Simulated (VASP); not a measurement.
# BC (Fm-3m) in VASP: a series of runs

The runs below take BC through relaxation of cell and atoms, single point, with PBE.

Program: VASP 6.6.1. These are calculated values, not measurements. Logs are shortened: lines on timing, memory, paths and dates and some standing lists are left out, and cuts for length are marked.

## (1) The cell of the first run

It takes space group Fm-3m (No. 225, cubic). Conventional cell: a = 3.850 Å, b = 3.850 Å, c = 3.850 Å, α = 90.00°, β = 90.00°, γ = 90.00°. Within 2.6 Å of B (site symmetry m-3m) lie 6 C at 1.92 Å. C (site symmetry m-3m) has 6 B at 1.92 Å within 2.6 Å.

## (2) Relaxation of cell and atoms, PBE

Input file INCAR:

```
SYSTEM = BC
ALGO = Normal
EDIFF = 1E-7
EDIFFG = -0.04
ENCUT = 600
GGA = PE
IBRION = 2
ISIF = 3
ISMEAR = 0
LASPH = .TRUE.
LCHARG = .FALSE.
LREAL = .FALSE.
LWAVE = .FALSE.
NELM = 100
NSW = 90
PREC = Accurate
SIGMA = 0.1
```

Input file KPOINTS:

```
k-points
0
G
  8 8 8
  0 0 0
```

Input file POSCAR:

```
BC
1.0
    0.0000000000      1.9248031288      1.9248031288
    1.9248031288      0.0000000000      1.9248031288
    1.9248031288      1.9248031288      0.0000000000
B C
1 1
Direct
    0.0000000000      0.0000000000      0.0000000000
    0.5000000000      0.5000000000      0.5000000000
```

Potentials or basis: VASP PAW PBE potentials, release 64 (B, C).

Started as:

```
$ cat potpaw_PBE.64/B/POTCAR potpaw_PBE.64/C/POTCAR > POTCAR
$ mpirun -np 1 vasp_std > vasp.out
```

OUTCAR:

```text
SYSTEM = BC
   EDIFF = 1E-7
   EDIFFG = -0.04
   ENCUT = 600
   GGA = PE
   IBRION = 2
   ISIF = 3
   ISMEAR = 0
   LASPH = .TRUE.
   LREAL = .FALSE.
   NELM = 100
   NSW = 90
   PREC = Accurate

 ion  position               nearest neighbor table
   1  0.000  0.000  0.000-   2 1.92   2 1.92   2 1.92   2 1.92   2 1.92   2 1.92
   2  0.500  0.500  0.500-   1 1.92   1 1.92   1 1.92   1 1.92   1 1.92   1 1.92

  LATTYP: Found a face centered cubic cell.
 ALAT       =     3.8496062576

  Lattice vectors:

 A1 = (   0.0000000000,   1.9248031288,   1.9248031288)
 A2 = (   1.9248031288,   0.0000000000,   1.9248031288)
 A3 = (   1.9248031288,   1.9248031288,   0.0000000000)

Analysis of symmetry for initial positions (statically):
=====================================================================
 Subroutine PRICEL returns:
 Original cell was already a primitive cell.

 Routine SETGRP: Setting up the symmetry group for a
 face centered cubic supercell.

 Subroutine GETGRP returns: Found 48 space group operations
 (whereof 48 operations were pure point group operations)
 out of a pool of 48 trial point group operations.

The static configuration has the point symmetry O_h .

Analysis of symmetry for dynamics (positions and initial velocities):
=====================================================================
 Subroutine PRICEL returns:
 Original cell was already a primitive cell.

 Routine SETGRP: Setting up the symmetry group for a
 face centered cubic supercell.

 Subroutine GETGRP returns: Found 48 space group operations
 (whereof 48 operations were pure point group operations)
 out of a pool of 48 trial point group operations.

The dynamic configuration has the point symmetry O_h .

 Subroutine INISYM returns: Found 48 space group operations
 (whereof 48 operations are pure point group operations),
 and found     1 'primitive' translations

----------------------------------------------------------------------------------------

                                     Primitive cell

  volume of cell :      14.2623

  direct lattice vectors                    reciprocal lattice vectors
     0.000000000  1.924803129  1.924803129    -0.259766826  0.259766826  0.259766826
     1.924803129  0.000000000  1.924803129     0.259766826 -0.259766826  0.259766826
     1.924803129  1.924803129  0.000000000     0.259766826  0.259766826 -0.259766826

  length of vectors
     2.722082690  2.722082690  2.722082690     0.449929341  0.449929341  0.449929341

  position of ions in fractional coordinates (direct lattice)
     0.000000000  0.000000000  0.000000000
     0.500000000  0.500000000  0.500000000

  ion indices of the primitive-cell ions
   primitive index   ion index
                 1           1
                 2           2

----------------------------------------------------------------------------------------

 KPOINTS: k-points

Automatic generation of k-mesh.
 Grid dimensions read from file:
 generate k-points for:    8    8    8

 Generating k-lattice:

  Cartesian coordinates                     Fractional coordinates (reciprocal lattice)
    -0.032470853  0.032470853  0.032470853     0.125000000  0.000000000  0.000000000
     0.032470853 -0.032470853  0.032470853     0.000000000  0.125000000  0.000000000
     0.032470853  0.032470853 -0.032470853     0.000000000  0.000000000  0.125000000

  Length of vectors
     0.056241168  0.056241168  0.056241168

  Shift w.r.t. Gamma in fractional coordinates (k-lattice)
     0.000000000  0.000000000  0.000000000

 Subroutine IBZKPT returns following result:
 ===========================================

 Found     29 irreducible k-points:

 Following reciprocal coordinates:
            Coordinates               Weight
  0.000000  0.000000  0.000000      1.000000
  0.125000  0.000000  0.000000      8.000000
  0.250000  0.000000  0.000000      8.000000
  0.375000  0.000000  0.000000      8.000000
  0.500000  0.000000  0.000000      4.000000
  0.125000  0.125000  0.000000      6.000000
[... 16 lines left out ...]
  0.500000  0.250000  0.125000     48.000000
 -0.375000  0.250000  0.125000     24.000000
 [... further k-points ...]
   k-points           NKPTS =     29   k-points in BZ     NKDIM =     29   number of bands    NBANDS=      7
   number of dos      NEDOS =    301   number of ions     NIONS =      2
   total plane-waves  NPLWV =  13824
   dimension x,y,z NGX =    24 NGY =   24 NGZ =   24
   dimension x,y,z NGXF=    48 NGYF=   48 NGZF=   48
   ions per type =               1   1
   NGX,Y,Z   is equivalent  to a cutoff of  14.66, 14.66, 14.66 a.u.
   NGXF,Y,Z  is equivalent  to a cutoff of  29.32, 29.32, 29.32 a.u.
 SYSTEM =  BC
   PREC   = accura    normal or accurate (medium, high low for compatibility)
   ISTART =      0    job   : 0-new  1-cont  2-samecut
   ICHARG =      2    charge: 1-file 2-atom 10-const
   ISPIN  =      1    spin polarized calculation?
   LNONCOLLINEAR =      F non collinear calculations
   LSORBIT =      F    spin-orbit coupling
   LASPH  =      T    aspherical Exc in radial PAW
   ENCUT  =  600.0 eV  44.10 Ry    6.64 a.u.   5.44  5.44  5.44*2*pi/ulx,y,z
   NELM   =    100;   NELMIN=  2; NELMDL= -5     # of ELM steps
   EDIFF  = 0.1E-06   stopping-criterion for ELM
   LREAL  =      F    real-space projection
   EDIFFG = -.4E-01   stopping-criterion for IOM
   NSW    =     90    number of steps for IOM
   IBRION =      2    ionic relax: 0-MD 1-quasi-New 2-CG
   NFREE  =      1    steps in history (QN), initial steepest desc. (CG)
   ISIF   =      3    stress and relaxation
   ISYM   =      2    0-nonsym 1-usesym 2-fastsym
   POTIM  = 0.5000    time-step for ionic-motion
   TEBEG  =    0.0;   TEEND  =   0.0 temperature during run
   PSTRESS=    0.0 pullay stress
   NELECT =       7.0000    total number of electrons
   NUPDOWN=      -1.0000    fix difference up-down
   EMIN   =  10.00;   EMAX   =-10.00  energy-range for DOS
   EFERMI =   0.00;   METHOD = LEGACY
   ISMEAR =     0;   SIGMA  =   0.10  broadening in eV -4-tet -1-fermi 0-gaus
   EFERMI_NEDOS =   21; number of points for ismear=-14 and -15
   IALGO  =     38    algorithm
   IMIX   =      4    mixing-type and parameters
     AMIX     =   0.40;   BMIX     =  1.00
     AMIX_MAG =   1.60;   BMIX_MAG =  1.00
  volume/ion in A,a.u.               =       7.13        48.12
  Fermi-wavevector in a.u.,A,eV,Ry     =   1.291352  2.440301 22.688928  1.667589
  Thomas-Fermi vector in A             =   2.423127
   LORBIT       =      0    0 simple, 1 ext, 2 COOP (PROOUT), +10 PAW based schemes
   GGA     = PE    functional components
   LHFCALC =     F    Hartree Fock is set to
   AEXX    =    0.0000 exact exchange contribution
   IVDW    =     0    specifies the selected vdW correction
   LEPSILON=     F    determine dielectric tensor
   LRPA    =     F    only Hartree local field effects (RPA)
 conjugate gradient relaxation of ions
 non-spin polarized calculation
 Gauss-broadening in eV      SIGMA  =   0.10
  energy-cutoff  :      600.00
  volume of cell :       14.26
 maximum number of plane-waves:       531
 NGX is ok and might be reduce to    24

--------------------------------------- Ionic step        1  -------------------------------------------

 number of electron       7.0000000 magnetization

 Free energy of the ion-electron system (eV)
  ---------------------------------------------------
  ext. energy  EPLUGINS =         0.00000000
  ---------------------------------------------------
  free energy    TOTEN  =       -12.65395686 eV

  energy without entropy =      -12.65019292  energy(sigma->0) =      -12.65207489

------------------------ aborting loop because EDIFF is reached ----------------------------------------

  FORCE on cell =-STRESS in cart. coord.  units (eV):
  Direction    XX          YY          ZZ          XY          YZ          ZX
  --------------------------------------------------------------------------------------
  -------------------------------------------------------------------------------------
  Total       -4.0080990     -4.0080990     -4.0080990      0.0000000      0.0000000      0.0000000
  in kB     -450.2565902   -450.2565902   -450.2565902      0.0000000      0.0000000      0.0000000
  external PRESSURE =    -450.2565902 kB  Pullay stress =       0.0000000 kB

 VOLUME and BASIS-vectors are now :
 -----------------------------------------------------------------------------
  energy-cutoff  :      600.00
  volume of cell :       14.26
      direct lattice vectors                 reciprocal lattice vectors
     0.000000000  1.924803129  1.924803129    -0.259766826  0.259766826  0.259766826
     1.924803129  0.000000000  1.924803129     0.259766826 -0.259766826  0.259766826
     1.924803129  1.924803129  0.000000000     0.259766826  0.259766826 -0.259766826

 POSITION                                       TOTAL-FORCE (eV/Angst)
 -----------------------------------------------------------------------------------
      0.00000      0.00000      0.00000         0.000000      0.000000      0.000000
      1.92480      1.92480      1.92480        -0.000000     -0.000000     -0.000000
 -----------------------------------------------------------------------------------
    total drift:                                0.000000     -0.000000      0.000000

  FREE ENERGIE OF THE ION-ELECTRON SYSTEM (eV)
  ---------------------------------------------------
  free  energy   TOTEN  =       -12.6539568583 eV

  energy  without entropy=      -12.6501929224  energy(sigma->0) =      -12.65207489

--------------------------------------- Ionic step        2  -------------------------------------------

 number of electron       7.0000000 magnetization

 E-fermi :  10.1644     XC(G=0): -13.7503

 val. band max:       10.1201207239   @ k =   0.5000   0.1250   0.0000
 cond. band min:      10.2038058450   @ k =   0.2500   0.2500   0.0000
 fundamental gap:      0.0836851212
 Fermi energy:        10.1644456979

 k-point     1 :       0.0000    0.0000    0.0000
  band No.  band energies     occupation
      1     -10.0602      2.00000
      2      11.9420      0.00000
      3      11.9420      0.00000
      4      11.9420      0.00000
      5      24.4291      0.00000
      6      24.4291      0.00000
      7      24.4291      0.00000

 k-point     2 :       0.1250    0.0000    0.0000
  band No.  band energies     occupation
      1      -9.5996      2.00000
      2      10.0448      1.90940
      3      11.8930      0.00000
      4      11.8930      0.00000
      5      22.7082      0.00000
      6      22.7082      0.00000
      7      24.0681      0.00000
[... 242 lines left out ...]
 POSITION                                       TOTAL-FORCE (eV/Angst)
 -----------------------------------------------------------------------------------
      0.00000      0.00000      0.00000         0.000000      0.000000      0.000000
      1.73871      1.73871      1.73871         0.000000      0.000000     -0.000000
 -----------------------------------------------------------------------------------
    total drift:                                0.000000     -0.000000      0.000000

  FREE ENERGIE OF THE ION-ELECTRON SYSTEM (eV)
  ---------------------------------------------------
  free  energy   TOTEN  =       -12.9803805293 eV

  energy  without entropy=      -12.9774285238  energy(sigma->0) =      -12.97890453

--------------------------------------- Ionic step        3  -------------------------------------------

 number of electron       7.0000000 magnetization

 Free energy of the ion-electron system (eV)
  ---------------------------------------------------
  ext. energy  EPLUGINS =         0.00000000
  ---------------------------------------------------
  free energy    TOTEN  =       -13.09839349 eV

  energy without entropy =      -13.09544982  energy(sigma->0) =      -13.09692166

 E-fermi :   8.8894     XC(G=0): -13.2916

 val. band max:        8.8783676733   @ k =   0.5000   0.1250   0.0000
 cond. band min:       9.2759524564   @ k =   0.5000   0.1250   0.0000
 fundamental gap:      0.3975847832
 Fermi energy:         8.8894063151

 k-point     1 :       0.0000    0.0000    0.0000
  band No.  band energies     occupation
      1     -10.1194      2.00000
      2      10.5337      0.00000
      3      10.5337      0.00000
      4      10.5337      0.00000
      5      22.0607      0.00000
      6      22.0607      0.00000
      7      22.0607      0.00000

 k-point     2 :       0.1250    0.0000    0.0000
  band No.  band energies     occupation
      1      -9.6843      2.00000
      2       8.7597      1.93349
      3      10.5016      0.00000
      4      10.5016      0.00000
      5      20.5437      0.00000
      6      20.5437      0.00000
      7      21.6811      0.00000
[... 242 lines left out ...]
 POSITION                                       TOTAL-FORCE (eV/Angst)
 -----------------------------------------------------------------------------------
      0.00000      0.00000      0.00000         0.000000      0.000000      0.000000
      1.79652      1.79652      1.79652         0.000000      0.000000     -0.000000
 -----------------------------------------------------------------------------------
    total drift:                                0.000000     -0.000000      0.000000

  FREE ENERGIE OF THE ION-ELECTRON SYSTEM (eV)
  ---------------------------------------------------
  free  energy   TOTEN  =       -13.0983934946 eV

  energy  without entropy=      -13.0954498246  energy(sigma->0) =      -13.09692166

 reached required accuracy - stopping structural energy minimisation
```

Wall time 7.5 s (1 thread of Intel Xeon 6975P-C (Granite Rapids), shared host); peak memory 0.13 GiB.

Results:

```yaml
Free_energy: -13.0984 eV
Relaxed_volume: 5.80 Å³/atom
Relaxed_cell: a = 2.541 Å, b = 2.541 Å, c = 2.541 Å, α = 60.00°, β = 60.00°, γ = 60.00°
Space_group_after_relaxing_to_0.1_Å: Fm-3m (No. 225)
Energy_gained_by_relaxing: 222.2 meV/atom
Ionic_steps: 3
Pressure_after_relaxing: -0.1 GPa
Band_gap_on_the_k_mesh: zero (an odd number of electrons rules out a gap without spin polarisation)
```

Step by step:
| step | energy change (eV) | largest force (eV/Å) | pressure (GPa) | volume (Å³) |
| --- | --- | --- | --- | --- |
| 1 | 0.0000 | 0.0000 | -45.03 | 14.26 |
| 2 | -0.3264 | 0.0000 | 37.70 | 10.51 |
| 3 | -0.4444 | 0.0000 | -0.08 | 11.60 |

Final structure:
```
B C
1.0
     0.00000    1.79652    1.79652
     1.79652    0.00000    1.79652
     1.79652    1.79652    0.00000
B C
1 1
Direct
  0.00000 0.00000 0.00000
  0.50000 0.50000 0.50000
```

Caveat: the volume moved by over 15 % at a fixed basis, so the end points are rough; an odd number of electrons without spin polarisation forces a metal; a magnetic or distorted state may lie lower.

## (3) Single point, PBE

This run uses another cell than the first one, of 5.81 Å³/atom.

Input file INCAR:

```
SYSTEM = BC
PREC = Accurate ; ENCUT = 520
EDIFF = 1E-6 ; ISMEAR = 0
SIGMA = 0.1 ; LREAL = .False.
LASPH = .True. ; NELM = 60
ALGO = Normal ; ISIF = 2
LWAVE = .False. ; LCHARG = .False.
GGA = PE ; NBANDS = 10
```

Input file KPOINTS:

```
regular mesh
0
Gamma
  8 8 8
  0 0 0
```

Input file POSCAR:

```
BC
1.0
    0.0000000000      1.7973643346      1.7973643346
    1.7973643346      0.0000000000      1.7973643346
    1.7973643346      1.7973643346      0.0000000000
B C
1 1
Direct
    0.0000000000      0.0000000000      0.0000000000
    0.5000000000      0.5000000000      0.5000000000
```

Potentials or basis: VASP PAW PBE potentials, release 64 (B, C).

Started as:

```
$ cat potpaw_PBE.64/B/POTCAR potpaw_PBE.64/C/POTCAR > POTCAR
$ mpirun -np 1 vasp_std > vasp.out
```

Run time: 2.9 s. Hardware: 1 thread of Intel Xeon 8481C, shared host; peak memory 0.12 GiB.

The run converged. Its results:

| Property | Result |
| --- | --- |
| Free energy | -13.0910 eV |
| Pressure | -0.2 GPa |
| Band gap on the k mesh | zero (an odd number of electrons rules out a gap without spin polarisation) |

Levels at points of the mesh, in eV from the Fermi level:
```
           k point  band 1  band 2  band 3  band 4  band 5  band 6  band 7  band 8  band 9
(0.00, 0.00, 0.00)  -18.99    1.64    1.64    1.64   13.16   13.16   13.16   14.48   17.97
(0.50, 0.00, 0.00)  -13.05  -10.91    2.25    2.25    5.54    5.54   10.90   14.86   23.93
(0.50, 0.50, 0.00)  -10.03   -9.64   -3.60   -3.60    2.75    8.78   16.59   16.59   19.20
```

Caveat: the k points lie up to 0.38 Å⁻¹ apart, too coarse for converged energies and pressures of a metal; an odd number of electrons without spin polarisation forces a metal; a magnetic or distorted state may lie lower.

The gap in the log of VASP goes by the Fermi energy; the results here count the filled bands.